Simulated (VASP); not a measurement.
# SiB6 (Cmmm) in VASP: further runs

The runs below take SiB6 through single point, with PBE.

Program: VASP 6.6.1. These are calculated values, not measurements. Logs are shortened: lines on timing, memory, paths and dates and some standing lists are left out, and cuts for length are marked.

### Step 1. The cell of the first run

The structure is orthorhombic, space group Cmmm (No. 65). Conventional cell: a = 3.324 Å, b = 5.835 Å, c = 5.895 Å, α = 90.00°, β = 90.00°, γ = 90.00°. Within 2.9 Å of Si (site symmetry mmm) lie 8 B at 2.20 Å. Within 2.2 Å of B (site symmetry 2) lie 4 B at 1.66 to 1.81 Å and 2 Si at 2.20 Å. Within 2.4 Å of B (site symmetry m2m) lie 7 B at 1.81 to 1.95 Å.

### Step 2. Single point, PBE

File INCAR:

```
SYSTEM = SiB6
PREC     = Accurate       ! precision mode
ENCUT    = 500            ! plane-wave cutoff, eV
EDIFF    = 1E-6           ! SCF threshold, eV
ISMEAR   = 0              ! smearing method
SIGMA    = 0.2            ! smearing width, eV
LREAL    = .False.        ! projectors in reciprocal space
LASPH    = .True.         ! aspherical terms in the spheres
NELM     = 120            ! most SCF steps
ALGO     = Normal         ! electronic algorithm
ISIF     = 2              ! what is computed and relaxed
LWAVE    = .False.        ! write WAVECAR
LCHARG   = .True.         ! write CHGCAR
GGA      = PE             ! functional
LELF     = .True.         ! ELF
LVHAR    = .True.       
NBANDS   = 20             ! bands
GGA_COMPAT= .False.
```

File KPOINTS:

```
Automatic mesh
0
Gamma
  8 8 4
  0 0 0
```

File POSCAR:

```
SiB6
1.0
   -3.3238875456      0.0000000000      0.0000000000
    1.6619437728     -2.9176309394      0.0000000000
    0.0000000000      0.0000000000      5.8950117166
Si B
1 6
Direct
    0.5000000000      1.0000000000      0.5000000000
    0.5000000000      0.5000000000      0.2589669304
    1.0000000000      0.5000000000      0.7410330696
    1.0000000000      0.5000000000      0.2589669304
    0.5000000000      0.5000000000      0.7410330696
    0.3370661874      0.6741323748      1.0000000000
    0.6629338126      0.3258676252      0.0000000000
```

Potentials or basis: VASP PAW PBE potentials, release 64 (Si, B).

Started as:

```
$ cat potpaw_PBE.64/Si/POTCAR potpaw_PBE.64/B/POTCAR > POTCAR
$ mpirun -np 1 vasp_std > vasp.out
```

OUTCAR:

```text
SYSTEM = SiB6
   PREC = Accurate
   ENCUT = 500
   EDIFF = 1E-6
   ISMEAR = 0
   LREAL = .False.
   LASPH = .True.
   NELM = 120
   ISIF = 2
   GGA = PE

 ion  position               nearest neighbor table
   1  0.500  0.000  0.500-   2 2.20   3 2.20   4 2.20   5 2.20   2 2.20   5 2.20   3 2.20   4 2.20

   2  0.500  0.500  0.259-   4 1.66   4 1.66   7 1.81   6 1.81   1 2.20   1 2.20
   3  0.000  0.500  0.741-   5 1.66   5 1.66   7 1.81   6 1.81   1 2.20   1 2.20
   4  0.000  0.500  0.259-   2 1.66   2 1.66   7 1.81   6 1.81   1 2.20   1 2.20
   5  0.500  0.500  0.741-   3 1.66   3 1.66   7 1.81   6 1.81   1 2.20   1 2.20
   6  0.337  0.674  0.000-   3 1.81   4 1.81   2 1.81   5 1.81   7 1.90   7 1.95   7 1.95
   7  0.663  0.326  0.000-   3 1.81   4 1.81   2 1.81   5 1.81   6 1.90   6 1.95   6 1.95

  LATTYP: Found a base centered orthorhombic cell.
 ALAT       =     3.3238875456
 B/A-ratio  =     1.7555533389
 C/A-ratio  =     1.7735292292

  Lattice vectors:

 A1 = (  -1.6619437728,   2.9176309394,   0.0000000000)
 A2 = (  -1.6619437728,  -2.9176309394,   0.0000000000)
 A3 = (   0.0000000000,   0.0000000000,   5.8950117166)

Analysis of symmetry for initial positions (statically):
=====================================================================
 Subroutine PRICEL returns:
 Original cell was already a primitive cell.

 Routine SETGRP: Setting up the symmetry group for a
 base centered orthorhombic supercell.

 Subroutine GETGRP returns: Found  8 space group operations
 (whereof  8 operations were pure point group operations)
 out of a pool of  8 trial point group operations.

The static configuration has the point symmetry D_2h.

Analysis of symmetry for dynamics (positions and initial velocities):
=====================================================================
 Subroutine PRICEL returns:
 Original cell was already a primitive cell.

 Routine SETGRP: Setting up the symmetry group for a
 base centered orthorhombic supercell.

 Subroutine GETGRP returns: Found  8 space group operations
 (whereof  8 operations were pure point group operations)
 out of a pool of  8 trial point group operations.

The dynamic configuration has the point symmetry D_2h.

 Subroutine INISYM returns: Found  8 space group operations
 (whereof  8 operations are pure point group operations),
 and found     1 'primitive' translations

----------------------------------------------------------------------------------------

                                     Primitive cell

  volume of cell :      57.1691

  direct lattice vectors                    reciprocal lattice vectors
    -3.323887546  0.000000000  0.000000000    -0.300852537 -0.171371915  0.000000000
     1.661943773 -2.917630939  0.000000000     0.000000000 -0.342743829  0.000000000
     0.000000000  0.000000000  5.895011717     0.000000000  0.000000000  0.169634947

  length of vectors
     3.323887546  3.357771196  5.895011717     0.346237754  0.342743829  0.169634947

  position of ions in fractional coordinates (direct lattice)
     0.500000000  0.000000000  0.500000000
     0.500000000  0.500000000  0.258966930
     0.000000000  0.500000000  0.741033070
     0.000000000  0.500000000  0.258966930
     0.500000000  0.500000000  0.741033070
     0.337066187  0.674132375  0.000000000
     0.662933813  0.325867625  0.000000000

  ion indices of the primitive-cell ions
   primitive index   ion index
                 1           1
                 2           2
                 3           3
                 4           4
                 5           5
                 6           6
                 7           7

----------------------------------------------------------------------------------------

 KPOINTS: Automatic mesh

Automatic generation of k-mesh.
 Grid dimensions read from file:
 generate k-points for:    8    8    4

 Generating k-lattice:

  Cartesian coordinates                     Fractional coordinates (reciprocal lattice)
    -0.037606567 -0.021421489  0.000000000     0.125000000  0.000000000  0.000000000
     0.000000000 -0.042842979  0.000000000     0.000000000  0.125000000  0.000000000
     0.000000000  0.000000000  0.042408737     0.000000000  0.000000000  0.250000000

  Length of vectors
     0.043279719  0.042842979  0.042408737

  Shift w.r.t. Gamma in fractional coordinates (k-lattice)
     0.000000000  0.000000000  0.000000000

 Subroutine IBZKPT returns following result:
 ===========================================

 Found     63 irreducible k-points:

 Following reciprocal coordinates:
            Coordinates               Weight
  0.000000  0.000000  0.000000      1.000000
  0.125000  0.000000  0.000000      4.000000
  0.250000  0.000000  0.000000      4.000000
  0.375000  0.000000  0.000000      4.000000
  0.500000  0.000000  0.000000      2.000000
  0.000000  0.125000  0.000000      2.000000
[... 16 lines left out ...]
  0.125000  0.000000  0.250000      8.000000
  0.250000  0.000000  0.250000      8.000000
 [... further k-points ...]
   k-points           NKPTS =     63   k-points in BZ     NKDIM =     63   number of bands    NBANDS=     20
   number of dos      NEDOS =    301   number of ions     NIONS =      7
   total plane-waves  NPLWV =  27648
   dimension x,y,z NGX =    24 NGY =   24 NGZ =   48
   dimension x,y,z NGXF=    48 NGYF=   48 NGZF=   96
   ions per type =               1   6
   NGX,Y,Z   is equivalent  to a cutoff of  12.00, 11.88, 13.54 a.u.
   NGXF,Y,Z  is equivalent  to a cutoff of  24.01, 23.77, 27.07 a.u.
 SYSTEM =  SiB6
   PREC   = accura    normal or accurate (medium, high low for compatibility)
   ISTART =      0    job   : 0-new  1-cont  2-samecut
   ICHARG =      2    charge: 1-file 2-atom 10-const
   ISPIN  =      1    spin polarized calculation?
   LNONCOLLINEAR =      F non collinear calculations
   LSORBIT =      F    spin-orbit coupling
   LASPH  =      T    aspherical Exc in radial PAW
   ENCUT  =  500.0 eV  36.75 Ry    6.06 a.u.   6.06  6.12 10.75*2*pi/ulx,y,z
   NELM   =    120;   NELMIN=  2; NELMDL= -5     # of ELM steps
   EDIFF  = 0.1E-05   stopping-criterion for ELM
   LREAL  =      F    real-space projection
   EDIFFG = 0.1E-04   stopping-criterion for IOM
   NSW    =      0    number of steps for IOM
   IBRION =     -1    ionic relax: 0-MD 1-quasi-New 2-CG
   NFREE  =      0    steps in history (QN), initial steepest desc. (CG)
   ISIF   =      2    stress and relaxation
   ISYM   =      2    0-nonsym 1-usesym 2-fastsym
   POTIM  = 0.5000    time-step for ionic-motion
   TEBEG  =    0.0;   TEEND  =   0.0 temperature during run
   PSTRESS=    0.0 pullay stress
   NELECT =      22.0000    total number of electrons
   NUPDOWN=      -1.0000    fix difference up-down
   EMIN   =  10.00;   EMAX   =-10.00  energy-range for DOS
   EFERMI =   0.00;   METHOD = LEGACY
   ISMEAR =     0;   SIGMA  =   0.20  broadening in eV -4-tet -1-fermi 0-gaus
   EFERMI_NEDOS =   21; number of points for ismear=-14 and -15
   IALGO  =     38    algorithm
   IMIX   =      4    mixing-type and parameters
     AMIX     =   0.40;   BMIX     =  1.00
     AMIX_MAG =   1.60;   BMIX_MAG =  1.00
  volume/ion in A,a.u.               =       8.17        55.11
  Fermi-wavevector in a.u.,A,eV,Ry     =   1.190772  2.250233 19.292217  1.417938
  Thomas-Fermi vector in A             =   2.326849
   LORBIT       =      0    0 simple, 1 ext, 2 COOP (PROOUT), +10 PAW based schemes
   GGA     = PE    functional components
   LHFCALC =     F    Hartree Fock is set to
   AEXX    =    0.0000 exact exchange contribution
   IVDW    =     0    specifies the selected vdW correction
   LEPSILON=     F    determine dielectric tensor
   LRPA    =     F    only Hartree local field effects (RPA)
 non-spin polarized calculation
 Gauss-broadening in eV      SIGMA  =   0.20
  energy-cutoff  :      500.00
  volume of cell :       57.17
 maximum number of plane-waves:      1472
   NGX = 13   NGY = 13   NGZ = 21

 number of electron      22.0000000 magnetization

 Free energy of the ion-electron system (eV)
  ---------------------------------------------------
  ext. energy  EPLUGINS =         0.00000000
  ---------------------------------------------------
  free energy    TOTEN  =       -42.18319318 eV

  energy without entropy =      -42.15458337  energy(sigma->0) =      -42.16888827

 E-fermi :   7.3722     XC(G=0): -11.6187

 val. band max:        7.3684138433   @ k =   0.1250   0.0000   0.0000
 cond. band min:       7.3910572134   @ k =   0.3750   0.2500   0.0000
 fundamental gap:      0.0226433701
 Fermi energy:         7.3722032876

 k-point     1 :       0.0000    0.0000    0.0000
  band No.  band energies     occupation
      1      -8.4157      2.00000
      2      -5.1993      2.00000
      3      -4.4997      2.00000
      4       1.3531      2.00000
      5       1.9533      2.00000
      6       2.9108      2.00000
[... 12 lines left out ...]
     19      13.6753      0.00000
     20      13.8069      0.00000

 k-point     2 :       0.1250    0.0000    0.0000
  band No.  band energies     occupation
      1      -8.2036      2.00000
      2      -5.0048      2.00000
      3      -4.2678      2.00000
      4       0.3578      2.00000
      5       1.5788      2.00000
      6       3.1278      2.00000
[... 12 lines left out ...]
     19      14.1025      0.00000
     20      14.5697      0.00000

 k-point     3 :       0.2500    0.0000    0.0000
  band No.  band energies     occupation
      1      -7.5744      2.00000
      2      -4.4327      2.00000
      3      -3.5865      2.00000
      4      -1.4375      2.00000
      5       0.5900      2.00000
      6       2.7878      2.00000
[... 12 lines left out ...]
     19      15.7476      0.00000
     20      16.2941      0.00000

 k-point     4 :       0.3750    0.0000    0.0000
  band No.  band energies     occupation
      1      -6.5592      2.00000
      2      -3.5337      2.00000
      3      -3.3638      2.00000
      4      -2.4109      2.00000
      5      -0.7140      2.00000
      6       1.1634      2.00000
[... 12 lines left out ...]
     19      17.1425      0.00000
     20      17.5336      0.00000

 k-point     5 :       0.5000    0.0000    0.0000
  band No.  band energies     occupation
      1      -5.5159      2.00000
      2      -4.6759      2.00000
      3      -2.7122      2.00000
      4      -1.7007      2.00000
      5      -1.3841      2.00000
      6      -0.1769      2.00000
[... 12 lines left out ...]
     19      17.4955      0.00000
     20      17.7971      0.00000
[... 353 lines left out ...]
      6       1.2522      2.00000
[... 12 lines left out ...]
     19      16.4300      0.00000
     20      18.1462      0.00000

 k-point    22 :       0.0000    0.0000    0.2500
  band No.  band energies     occupation
      1      -8.2257      2.00000
      2      -6.3385      2.00000
      3      -2.9670      2.00000
      4       1.3933      2.00000
      5       1.6547      2.00000
      6       1.8927      2.00000
[... 12 lines left out ...]
     19      14.0436      0.00000
     20      14.1846      0.00000

 k-point    23 :       0.1250    0.0000    0.2500
  band No.  band energies     occupation
      1      -8.0149      2.00000
      2      -6.1262      2.00000
      3      -2.7512      2.00000
      4       0.4727      2.00000
      5       1.3161      2.00000
      6       1.8697      2.00000
[... 12 lines left out ...]
     19      13.6105      0.00000
     20      15.0115      0.00000

 k-point    24 :       0.2500    0.0000    0.2500
  band No.  band energies     occupation
      1      -7.3897      2.00000
      2      -5.5010      2.00000
      3      -2.1277      2.00000
      4      -1.3024      2.00000
      5       0.1590      2.00000
      6       2.4586      2.00000
[... 12 lines left out ...]
     19      15.0721      0.00000
     20      16.1515      0.00000

 [... further k-points ...]

------------------------ aborting loop because EDIFF is reached ----------------------------------------

  FORCE on cell =-STRESS in cart. coord.  units (eV):
  Direction    XX          YY          ZZ          XY          YZ          ZX
  --------------------------------------------------------------------------------------
  -------------------------------------------------------------------------------------
  Total       -0.0524126     -0.0366831      0.1274850      0.0000000      0.0000000      0.0000000
  in kB       -1.4688745     -1.0280516      3.5727978      0.0000000      0.0000000      0.0000000
  external PRESSURE =       0.3586239 kB  Pullay stress =       0.0000000 kB

 VOLUME and BASIS-vectors are now :
 -----------------------------------------------------------------------------
  energy-cutoff  :      500.00
  volume of cell :       57.17
      direct lattice vectors                 reciprocal lattice vectors
    -3.323887546  0.000000000  0.000000000    -0.300852537 -0.171371915  0.000000000
     1.661943773 -2.917630939  0.000000000     0.000000000 -0.342743829  0.000000000
     0.000000000  0.000000000  5.895011717     0.000000000  0.000000000  0.169634947

 POSITION                                       TOTAL-FORCE (eV/Angst)
 -----------------------------------------------------------------------------------
     -1.66194      0.00000      2.94751         0.000000      0.000000     -0.000000
     -0.83097     -1.45882      1.52661        -0.000000      0.000000     -0.055182
      0.83097     -1.45882      4.36840        -0.000000      0.000000      0.055182
      0.83097     -1.45882      1.52661         0.000000      0.000000     -0.055182
     -0.83097     -1.45882      4.36840         0.000000      0.000000      0.055182
      0.00000     -1.96687      0.00000        -0.000000      0.004215     -0.000000
     -1.66194     -0.95076      0.00000         0.000000     -0.004215     -0.000000
 -----------------------------------------------------------------------------------
    total drift:                                0.000000      0.000000      0.000000

  FREE ENERGIE OF THE ION-ELECTRON SYSTEM (eV)
  ---------------------------------------------------
  free  energy   TOTEN  =       -42.1831931769 eV

  energy  without entropy=      -42.1545833701  energy(sigma->0) =      -42.16888827
```

It took 50 s on 1 thread of Intel Xeon 8481C, shared host; peak memory 0.2 GiB.

What came out:

```yaml
Free_energy: -42.1832 eV
Pressure: 0.0 GPa
Largest_force: 0.055 eV/Å
Band_gap_on_the_k_mesh: zero (bands 11 and 12 overlap by 3.23 eV)
```

Forces in eV/Å, atoms in the order of the input:
```
Si   0.000  0.000  0.000
B    0.000  0.000 -0.055
B    0.000  0.000  0.055
B    0.000  0.000 -0.055
B    0.000  0.000  0.055
B    0.000  0.004  0.000
B    0.000 -0.004  0.000
```

Levels at points of the mesh, in eV from the Fermi level:
| k point | band 7 | band 8 | band 9 | band 10 | band 11 | band 12 | band 13 | band 14 | band 15 | band 16 |
| --- | --- | --- | --- | --- | --- | --- | --- | --- | --- | --- |
| (0.00, 0.00, 0.00) | -3.78 | -1.83 | -1.79 | -0.07 | 0.72 | 2.03 | 2.55 | 3.87 | 4.16 | 4.60 |
| (0.50, 0.00, 0.00) | -4.75 | -3.32 | -1.69 | -1.27 | -0.47 | -0.26 | 0.38 | 2.34 | 3.17 | 3.60 |
| (0.00, 0.50, 0.00) | -5.93 | -5.29 | -4.61 | -2.72 | -1.06 | 2.35 | 3.74 | 3.81 | 4.48 | 4.62 |
| (0.00, 0.00, 0.50) | -3.78 | -1.80 | -1.07 | -1.01 | 1.39 | 2.05 | 2.45 | 3.66 | 4.45 | 5.60 |
| (0.50, 0.00, 0.50) | -4.71 | -4.27 | -4.10 | -2.46 | -2.06 | -1.84 | 1.96 | 4.91 | 5.72 | 6.16 |
| (0.00, 0.50, 0.50) | -5.68 | -5.26 | -5.18 | -2.61 | -1.36 | -0.90 | 4.31 | 4.32 | 5.73 | 6.34 |

(Part 1 of 2 ends here.)

The gap in the log of VASP goes by the Fermi energy; the results here count the filled bands.